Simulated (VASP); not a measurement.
**BaTe: single point with PBEsol**

BaTe:

```
CELL_PARAMETERS angstrom
4.26247 0.00000 0.00000
0.00000 4.26247 0.00000
0.00000 0.00000 4.26247
ATOMIC_POSITIONS crystal
Ba 0.00000 0.00000 0.00000
Te 0.50677 0.50677 0.50677
```

This cell differs from its parent crystal: all Te atoms moved -0.050 Å, as atom 2 towards its neighbour atom 1 (Ba) at 3.691 Å.

```yaml
Program: VASP 6.6.1
Task: single point
Functional: PBEsol
Potentials_or_basis: VASP PAW PBE potentials, release 64 (Ba_sv, Te)
Cutoff: 520 eV
k_mesh: 6 × 6 × 6
Occupations: gaussian, width 0.05 eV
Spin: no spin polarisation
```

| Property | Result |
| --- | --- |
| Pressure | -1.7 GPa |
| Largest force | 0.037 eV/Å |
| Band gap on the k mesh | 0.72 eV (least direct gap 0.89 eV) |

Forces on the atoms (eV/Å):
```
Ba   0.021  0.021  0.021
Te  -0.021 -0.021 -0.021
```

Levels at points of the mesh, in eV from the valence-band top:
| k point | band 4 | band 5 | band 6 | band 7 | band 8 | band 9 | band 10 | band 11 | band 12 | band 13 |
| --- | --- | --- | --- | --- | --- | --- | --- | --- | --- | --- |
| (0.00, 0.00, 0.00) | -13.09 | -10.40 | -0.38 | -0.38 | -0.38 | 0.72 | 0.72 | 2.21 | 4.54 | 4.54 |
| (0.50, 0.00, 0.00) | -13.04 | -9.65 | -3.42 | -0.88 | -0.87 | 1.50 | 4.76 | 4.82 | 4.89 | 4.93 |
| (0.50, 0.50, 0.00) | -13.00 | -9.84 | -2.06 | -2.06 | 0.00 | 0.89 | 2.46 | 2.88 | 2.89 | 6.20 |
| (0.50, 0.50, 0.50) | -13.37 | -9.47 | -2.92 | -2.92 | -2.92 | 4.64 | 4.65 | 4.65 | 6.27 | 6.27 |

Run time: 32 s on 1 thread of Intel(R) Xeon(R) Platinum 8375C CPU @ 2.90GHz (Ice Lake), on a shared host, peak memory 0.2 GiB.

Caveat: the cell differs from its parent crystal (all Te atoms moved -0.050 Å, as atom 2 towards its neighbour atom 1 (Ba) at 3.691 Å); semilocal functionals underestimate gaps, and a narrow one can read as zero; the PAW data sets were made with another functional, which shifts forces and pressure a little; spin-orbit coupling is left out, which moves the levels of the heavy elements. A k mesh can miss the band edges.
